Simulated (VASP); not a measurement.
# HfO2 in VASP: further runs

Runs on HfO2. Level: PBE+D3(BJ). Tasks: single point.

Program: VASP 6.6.1. These are calculated values, not measurements. Logs are shortened: lines on timing, memory, paths and dates and some standing lists are left out, and cuts for length are marked.

## 1. The cell of the first run

The cell holds a slab with vacuum, 3 atoms: a = 3.243 Å, b = 3.243 Å, c = 18.947 Å, α = 90.00°, β = 90.00°, γ = 120.00°.

## 2. Single point, PBE+D3(BJ)

INCAR reads:

```
SYSTEM = HfO2
PREC     = Accurate       ! precision mode
ENCUT    = 520            ! plane-wave cutoff, eV
EDIFF    = 1E-6           ! SCF threshold, eV
ISMEAR   = 0              ! smearing method
SIGMA    = 0.05           ! smearing width, eV
LREAL    = .FALSE.        ! projectors in reciprocal space
LASPH    = .TRUE.         ! aspherical terms in the spheres
NELM     = 120            ! most SCF steps
ALGO     = Normal         ! electronic algorithm
ISIF     = 2              ! what is computed and relaxed
LWAVE    = .FALSE.        ! write WAVECAR
LCHARG   = .TRUE.         ! write CHGCAR
LDIPOL   = .TRUE.       
IDIPOL   = 3            
DIPOL    = 0.5 0.5 0.262
GGA      = PE             ! functional
IVDW     = 12             ! dispersion correction
LELF     = .TRUE.         ! ELF
LVHAR    = .TRUE.       
LVACPOTAV= .TRUE.       
NBANDS   = 18             ! bands
GGA_COMPAT= .FALSE.      
NELMDL   = -8
```

KPOINTS reads:

```
Automatic mesh
0
G
  9 9 1
  0 0 0
```

POSCAR reads:

```
HfO2
1.0
    3.2429183338      0.0000000000      0.0000000000
   -1.6214591669      2.8084496594      0.0000000000
    0.0000000000      0.0000000000     18.9470812416
Hf O
1 2
Direct
    0.0000000000      0.0000000000      0.2624964002
    0.3333333333      0.6666666667      0.3138784896
    0.6666666667      0.3333333333      0.2111143109
```

Potentials or basis: VASP PAW PBE potentials, release 64 (Hf_pv, O).

Command:

```
> cat potpaw_PBE.64/Hf_pv/POTCAR potpaw_PBE.64/O/POTCAR > POTCAR
> mpirun -np 1 vasp_std > vasp.out
```

OUTCAR:

```text
SYSTEM = HfO2
   PREC = Accurate
   ENCUT = 520
   EDIFF = 1E-6
   ISMEAR = 0
   LREAL = .FALSE.
   LASPH = .TRUE.
   NELM = 120
   ISIF = 2
   GGA = PE
   IVDW = 12
   NELMDL = -8
 IVDW          = 12

 ion  position               nearest neighbor table
   1  0.000  0.000  0.262-   3 2.11   3 2.11   3 2.11   2 2.11   2 2.11   2 2.11
   2  0.333  0.667  0.314-   1 2.11   1 2.11   1 2.11
   3  0.667  0.333  0.211-   1 2.11   1 2.11   1 2.11

  LATTYP: Found a hexagonal cell.
 ALAT       =     3.2429183338
 C/A-ratio  =     5.8426020304

  Lattice vectors:

 A1 = (   3.2429183338,   0.0000000000,   0.0000000000)
 A2 = (  -1.6214591669,   2.8084496594,   0.0000000000)
 A3 = (   0.0000000000,   0.0000000000,  18.9470812416)

Analysis of symmetry for initial positions (statically):
=====================================================================
 Subroutine PRICEL returns:
 Original cell was already a primitive cell.

 Routine SETGRP: Setting up the symmetry group for a
 hexagonal supercell.

 Subroutine GETGRP returns: Found 12 space group operations
 (whereof  6 operations were pure point group operations)
 out of a pool of 24 trial point group operations.

The static configuration has the point symmetry C_3v.
 The point group associated with its full space group is D_3d.

Analysis of symmetry for dynamics (positions and initial velocities):
=====================================================================
 Subroutine PRICEL returns:
 Original cell was already a primitive cell.

 Routine SETGRP: Setting up the symmetry group for a
 hexagonal supercell.

 Subroutine GETGRP returns: Found 12 space group operations
 (whereof  6 operations were pure point group operations)
 out of a pool of 24 trial point group operations.

The dynamic configuration has the point symmetry C_3v.
 The point group associated with its full space group is D_3d.

 Subroutine INISYM returns: Found 12 space group operations
 (whereof  6 operations are pure point group operations),
 and found     1 'primitive' translations

----------------------------------------------------------------------------------------

                                     Primitive cell

  volume of cell :     172.5619

  direct lattice vectors                    reciprocal lattice vectors
     3.242918334  0.000000000  0.000000000     0.308364225  0.178034169  0.000000000
    -1.621459167  2.808449659  0.000000000     0.000000000  0.356068337  0.000000000
     0.000000000  0.000000000 18.947081242     0.000000000  0.000000000  0.052778578

  length of vectors
     3.242918334  3.242918334 18.947081242     0.356068337  0.356068337  0.052778578

  position of ions in fractional coordinates (direct lattice)
     0.000000000  0.000000000  0.262496400
     0.333333333  0.666666667  0.313878490
     0.666666667  0.333333333  0.211114311

  ion indices of the primitive-cell ions
   primitive index   ion index
                 1           1
                 2           2
                 3           3

----------------------------------------------------------------------------------------

 KPOINTS: Automatic mesh

Automatic generation of k-mesh.
 Grid dimensions read from file:
 generate k-points for:    9    9    1

 Generating k-lattice:

  Cartesian coordinates                     Fractional coordinates (reciprocal lattice)
     0.034262692  0.019781574  0.000000000     0.111111111  0.000000000  0.000000000
     0.000000000  0.039563149  0.000000000     0.000000000  0.111111111  0.000000000
     0.000000000  0.000000000  0.052778578     0.000000000  0.000000000  1.000000000

  Length of vectors
     0.039563149  0.039563149  0.052778578

  Shift w.r.t. Gamma in fractional coordinates (k-lattice)
     0.000000000  0.000000000  0.000000000

 Subroutine IBZKPT returns following result:
 ===========================================

 Found     12 irreducible k-points:

 Following reciprocal coordinates:
            Coordinates               Weight
  0.000000  0.000000  0.000000      1.000000
  0.111111  0.000000  0.000000      6.000000
  0.222222  0.000000  0.000000      6.000000
  0.333333  0.000000  0.000000      6.000000
  0.444444  0.000000  0.000000      6.000000
  0.111111  0.111111  0.000000      6.000000
  0.222222  0.111111  0.000000     12.000000
  0.333333  0.111111  0.000000     12.000000
  0.444444  0.111111  0.000000      6.000000
  0.222222  0.222222  0.000000      6.000000
  0.333333  0.222222  0.000000     12.000000
  0.333333  0.333333  0.000000      2.000000
   k-points           NKPTS =     12   k-points in BZ     NKDIM =     12   number of bands    NBANDS=     18
   number of dos      NEDOS =    301   number of ions     NIONS =      3
   total plane-waves  NPLWV =  82944
   dimension x,y,z NGX =    24 NGY =   24 NGZ =  144
   dimension x,y,z NGXF=    48 NGYF=   48 NGZF=  288
   ions per type =               1   2
   NGX,Y,Z   is equivalent  to a cutoff of  12.30, 12.30, 12.63 a.u.
   NGXF,Y,Z  is equivalent  to a cutoff of  24.61, 24.61, 25.27 a.u.
 SYSTEM =  HfO2
   PREC   = accura    normal or accurate (medium, high low for compatibility)
   ISTART =      0    job   : 0-new  1-cont  2-samecut
   ICHARG =      2    charge: 1-file 2-atom 10-const
   ISPIN  =      1    spin polarized calculation?
   LNONCOLLINEAR =      F non collinear calculations
   LSORBIT =      F    spin-orbit coupling
   LASPH  =      T    aspherical Exc in radial PAW
   ENCUT  =  520.0 eV  38.22 Ry    6.18 a.u.   6.03  6.03 35.23*2*pi/ulx,y,z
   NELM   =    120;   NELMIN=  2; NELMDL= -8     # of ELM steps
   EDIFF  = 0.1E-05   stopping-criterion for ELM
   LREAL  =      F    real-space projection
   EDIFFG = 0.1E-04   stopping-criterion for IOM
   NSW    =      0    number of steps for IOM
   IBRION =     -1    ionic relax: 0-MD 1-quasi-New 2-CG
   NFREE  =      0    steps in history (QN), initial steepest desc. (CG)
   ISIF   =      2    stress and relaxation
   ISYM   =      2    0-nonsym 1-usesym 2-fastsym
   POTIM  = 0.5000    time-step for ionic-motion
   TEBEG  =    0.0;   TEEND  =   0.0 temperature during run
   PSTRESS=    0.0 pullay stress
   NELECT =      22.0000    total number of electrons
   NUPDOWN=      -1.0000    fix difference up-down
   EMIN   =  10.00;   EMAX   =-10.00  energy-range for DOS
   EFERMI =   0.00;   METHOD = LEGACY
   ISMEAR =     0;   SIGMA  =   0.05  broadening in eV -4-tet -1-fermi 0-gaus
   EFERMI_NEDOS =   21; number of points for ismear=-14 and -15
   IALGO  =     38    algorithm
   IMIX   =      4    mixing-type and parameters
     AMIX     =   0.40;   BMIX     =  1.00
     AMIX_MAG =   1.60;   BMIX_MAG =  1.00
  volume/ion in A,a.u.               =      57.52       388.17
  Fermi-wavevector in a.u.,A,eV,Ry     =   0.823950  1.557039  9.236903  0.678893
  Thomas-Fermi vector in A             =   1.935549
   LORBIT       =      0    0 simple, 1 ext, 2 COOP (PROOUT), +10 PAW based schemes
   GGA     = PE    functional components
   LHFCALC =     F    Hartree Fock is set to
   AEXX    =    0.0000 exact exchange contribution
   IVDW    =    12    specifies the selected vdW correction
   LEPSILON=     F    determine dielectric tensor
   LRPA    =     F    only Hartree local field effects (RPA)
 non-spin polarized calculation
 Gauss-broadening in eV      SIGMA  =   0.05
  energy-cutoff  :      520.00
  volume of cell :      172.56
 maximum number of plane-waves:      4704
   NGX = 13   NGY = 13   NGZ = 71

 dipolmoment           0.000000      0.000000      0.000004 electrons x Angstroem

 number of electron      22.0000012 magnetization

 dipolmoment           0.000000      0.000000     -0.000002 electrons x Angstroem

 Free energy of the ion-electron system (eV)
  ---------------------------------------------------
  ext. energy  EPLUGINS =         0.00000000
  ---------------------------------------------------
  free energy    TOTEN  =       -29.83641818 eV

  energy without entropy =      -29.83641818  energy(sigma->0) =      -29.83641818

 E-fermi :  -5.5090     XC(G=0):  -2.9241

 val. band max:       -5.8098587382   @ k =   0.2222   0.1111   0.0000
 cond. band min:      -0.9297445333   @ k =   0.4444   0.0000   0.0000
 fundamental gap:      4.8801142049
 Fermi energy:        -5.5090396099

 k-point     1 :       0.0000    0.0000    0.0000
  band No.  band energies     occupation
      1     -34.8740      2.00000
      2     -34.4069      2.00000
      3     -34.4069      2.00000
      4     -22.8482      2.00000
      5     -21.0049      2.00000
      6      -9.3215      2.00000
[... 10 lines left out ...]
     17       2.3263      0.00000
     18       3.1966      0.00000

 k-point     2 :       0.1111    0.0000    0.0000
  band No.  band energies     occupation
      1     -34.8545      2.00000
      2     -34.5067      2.00000
      3     -34.4244      2.00000
      4     -22.6576      2.00000
      5     -21.1220      2.00000
      6      -9.2654      2.00000
[... 10 lines left out ...]
     17       2.5355      0.00000
     18       3.2713      0.00000

 k-point     3 :       0.2222    0.0000    0.0000
  band No.  band energies     occupation
      1     -34.8109      2.00000
      2     -34.7417      2.00000
      3     -34.4684      2.00000
      4     -22.2129      2.00000
      5     -21.3696      2.00000
      6      -9.1466      2.00000
[... 10 lines left out ...]
     17       3.2043      0.00000
     18       3.6459      0.00000

 k-point     4 :       0.3333    0.0000    0.0000
  band No.  band energies     occupation
      1     -35.0117      2.00000
      2     -34.7408      2.00000
      3     -34.5179      2.00000
      4     -22.0084      2.00000
      5     -21.3276      2.00000
      6      -9.4787      2.00000
[... 10 lines left out ...]
     17       4.2398      0.00000
     18       4.6045      0.00000

 k-point     5 :       0.4444    0.0000    0.0000
  band No.  band energies     occupation
      1     -35.1715      2.00000
      2     -34.7024      2.00000
      3     -34.5499      2.00000
      4     -22.1286      2.00000
      5     -21.0312      2.00000
      6      -9.9673      2.00000
[... 10 lines left out ...]
     17       5.0955      0.00000
     18       5.1803      0.00000

 k-point     6 :       0.1111    0.1111    0.0000
  band No.  band energies     occupation
      1     -34.8201      2.00000
      2     -34.6680      2.00000
      3     -34.4640      2.00000
      4     -22.3301      2.00000
      5     -21.3137      2.00000
      6      -9.1301      2.00000
[... 10 lines left out ...]
     17       2.9814      0.00000
     18       3.5004      0.00000

 k-point     7 :       0.2222    0.1111    0.0000
  band No.  band energies     occupation
      1     -34.8983      2.00000
      2     -34.7645      2.00000
      3     -34.5313      2.00000
      4     -21.9141      2.00000
      5     -21.5055      2.00000
      6      -9.0691      2.00000
[... 10 lines left out ...]
     17       3.8382      0.00000
     18       4.1560      0.00000

 k-point     8 :       0.3333    0.1111    0.0000
  band No.  band energies     occupation
      1     -35.0879      2.00000
      2     -34.7149      2.00000
      3     -34.5923      2.00000
      4     -21.9646      2.00000
      5     -21.2394      2.00000
      6      -9.5865      2.00000
[... 10 lines left out ...]
     17       4.9228      0.00000
     18       4.9683      0.00000

 k-point     9 :       0.4444    0.1111    0.0000
  band No.  band energies     occupation
      1     -35.1605      2.00000
      2     -34.6933      2.00000
      3     -34.6180      2.00000
      4     -22.0449      2.00000
      5     -21.0685      2.00000
      6      -9.8422      2.00000
[... 10 lines left out ...]
     17       5.3714      0.00000
     18       5.9722      0.00000

 k-point    10 :       0.2222    0.2222    0.0000
  band No.  band energies     occupation
      1     -35.0124      2.00000
      2     -34.7310      2.00000
      3     -34.6439      2.00000
      4     -21.6920      2.00000
      5     -21.5299      2.00000
      6      -9.0803      2.00000
[... 10 lines left out ...]
     17       4.7559      0.00000
     18       4.8331      0.00000

 k-point    11 :       0.3333    0.2222    0.0000
  band No.  band energies     occupation
      1     -35.0644      2.00000
      2     -34.7605      2.00000
      3     -34.6867      2.00000
      4     -21.7738      2.00000
      5     -21.3122      2.00000
      6      -9.2769      2.00000
[... 10 lines left out ...]
     17       5.4704      0.00000
     18       6.0422      0.00000

 k-point    12 :       0.3333    0.3333    0.0000
  band No.  band energies     occupation
      1     -34.9393      2.00000
      2     -34.9393      2.00000
      3     -34.6803      2.00000
      4     -21.5198      2.00000
      5     -21.5198      2.00000
      6      -8.6881      2.00000
[... 10 lines left out ...]
     17       6.2590      0.00000
     18       7.0752      0.00000

------------------------ aborting loop because EDIFF is reached ----------------------------------------

 Edisp (eV)   -0.32133

 E8    (eV) :    -0.1451

  FORCE on cell =-STRESS in cart. coord.  units (eV):
  Direction    XX          YY          ZZ          XY          YZ          ZX
  --------------------------------------------------------------------------------------
  -------------------------------------------------------------------------------------
  Total      -0.78436    -0.78436    -0.45339    -0.00000     0.00000     0.00000
  in kB      -7.28247    -7.28247    -4.20957    -0.00000     0.00000     0.00000
  external pressure =       -6.26 kB  Pullay stress =        0.00 kB

 VOLUME and BASIS-vectors are now :
 -----------------------------------------------------------------------------
  energy-cutoff  :      520.00
  volume of cell :      172.56
      direct lattice vectors                 reciprocal lattice vectors
     3.242918334  0.000000000  0.000000000     0.308364225  0.178034169  0.000000000
    -1.621459167  2.808449659  0.000000000     0.000000000  0.356068337  0.000000000
     0.000000000  0.000000000 18.947081242     0.000000000  0.000000000  0.052778578

 POSITION                                       TOTAL-FORCE (eV/Angst)
 -----------------------------------------------------------------------------------
      0.00000      0.00000      4.97354        -0.000000      0.000000      0.000000
     -0.00000      1.87230      5.94708         0.000000      0.000000     -0.207312
      1.62146      0.93615      4.00000         0.000000     -0.000000      0.207312
 -----------------------------------------------------------------------------------
    total drift:                                0.000000     -0.000000     -0.000054

  FREE ENERGIE OF THE ION-ELECTRON SYSTEM (eV)
  ---------------------------------------------------
  free  energy   TOTEN  =       -30.1577503561 eV

  energy  without entropy=      -30.1577503561  energy(sigma->0) =      -30.15775036

 vacuum level on the upper side and lower side of the slab         2.122         2.122
```

It took 28 s on 1 thread of Intel Xeon 6975P-C (Granite Rapids), shared host; peak memory 0.28 GiB.

Results:

| Item | Value |
| --- | --- |
| Free energy | -30.1578 eV |
| Largest force | 0.207 eV/Å |
| Band gap on the k mesh | 4.88 eV (least direct gap 5.08 eV) |
| Dispersion energy per atom | -0.107 eV |

Forces on the atoms (eV/Å):
```
Hf   0.000  0.000  0.000
O    0.000  0.000 -0.207
O    0.000  0.000  0.207
```

Levels at points of the mesh, in eV from the valence-band top:
```csv
k point,band 9,band 10,band 11,band 12,band 13,band 14
"(0.00, 0.00, 0.00)",-0.60,-0.23,-0.23,5.16,5.16,5.57
```

Caveat: spin-orbit coupling is left out, which moves the levels of the heavy elements.

(Continued in part 2 of 3.)
